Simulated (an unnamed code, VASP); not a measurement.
**HOs12 in VASP and in the unnamed code**

```
CELL_PARAMETERS angstrom
5.48000 0.00000 0.00000
-4.11000 7.11873 0.00000
0.00000 0.00000 4.32646
ATOMIC_POSITIONS crystal
Os 0.98882 0.98589 0.99275
Os 0.16506 0.22136 0.52132
Os 0.99232 0.33828 0.99553
Os 0.16454 0.55511 0.49819
Os 0.00390 0.66842 0.99921
Os 0.16509 0.88657 0.49788
Os 0.50023 0.00007 0.00056
Os 0.66636 0.22270 0.49732
Os 0.51816 0.34043 0.99320
Os 0.66799 0.55605 0.49765
Os 0.49851 0.66701 0.99939
Os 0.66259 0.88617 0.49908
H 0.16801 0.21932 0.12310
```

Alike in both runs: functional PBEsol; k mesh 4 × 3 × 4; occupations gaussian, width 0.05 eV; no spin polarisation.

The unnamed code relaxed the structure, and its values are those at the end. VASP's run is a single point on that final structure, the one shown.

|  | VASP | unnamed code |
| --- | --- | --- |
| version | VASP 6.6.1 | unnamed code |
| potentials or method | VASP PAW PBE potentials, release 64 (Os, H) | scalar-relativistic, plane waves, PAW |
| plane-wave cutoff (eV) | 520 | 420 |
| valence electrons in the cell | 97 | 193 |

The unnamed code gave:

* rms of the force components (eV/Å): 0.002

Problem. What did VASP give for the same quantities?

Solution. rms of the force components (eV/Å): 0.028.

VASP's potentials were made for PBE, not for PBEsol. With one functional, cell and mesh, what is left measures potentials, basis and numerics. VASP's potentials hold 97 valence electrons a cell and the unnamed code's 193, so a difference there can come from the potentials and not from the codes.

The k mesh is coarse, so the values compare programs but aren't converged. Spin-orbit coupling is off throughout.

How long it took:

|  | VASP | unnamed code |
| --- | --- | --- |
| wall time | not given | 35 s |
| run on | 1 core | 4 threads |
| processor | Intel Xeon Platinum 8488C (Sapphire Rapids) | Intel Xeon Platinum 8488C (Sapphire Rapids) |
| launch command | `mpirun -np 1 vasp_std > vasp.out` | `dft run input.yaml --threads 4 --pin off --max-ram 10240MiB --backend cpu --events-out ev --progress --plain --runs-dir out` |

Each run was timed once on a host shared with other jobs, which can slow it. The unnamed code's time covers its whole relaxation, of 6 steps. The unnamed code was a development build.
